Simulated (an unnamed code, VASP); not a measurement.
**Cd in VASP and in the unnamed code**

```xyz
2
Lattice="2.8819 0.0000 0.0000 -1.4409 2.4958 0.0000 0.0000 0.0000 5.6384" Properties=species:S:1:pos:R:3 pbc="T T T"
Cd    0.0000    1.6638    1.4096
Cd    1.4409    0.8319    4.2288
```

Alike in both runs: task single point; functional LDA; k mesh 13 × 13 × 6; occupations fermi-dirac, width 0.03 eV; no spin polarisation.

```csv
,VASP,unnamed code
version,VASP 6.6.1,unnamed code
potentials or method,"VASP PAW LDA potentials, release 64 (Cd_sv_GW)","plane waves (420 eV) with PAW, scalar-relativistic"
plane-wave cutoff (eV),630,420
valence electrons in the cell,40,40
```

|  | VASP | unnamed code | unnamed code less VASP |
| --- | --- | --- | --- |
| pressure (GPa) | 0.0 | 0.1 | +0.06 |
| traceless stress, the component that is largest in VASP (GPa) | -2.26 | -2.12 | +0.143 |

The unnamed code warns that its potentials were made for another functional, while VASP's fit it. LDA's correlation is that of Perdew and Zunger in VASP and of Perdew and Wang (1992) in the unnamed code.

Time and hardware:

- unnamed code: 2.4 s of wall time on 2 threads of an Intel Xeon Platinum 8375C (Ice Lake), started by `dft run input.yaml --threads 2 --pin off --max-ram 5120MiB --backend cpu --events-out ev --progress --plain --runs-dir out`.

Each time is that of a single run on a host shared with other jobs, which can slow it. A run may also have computed things that aren't shown. The unnamed code was a development build.
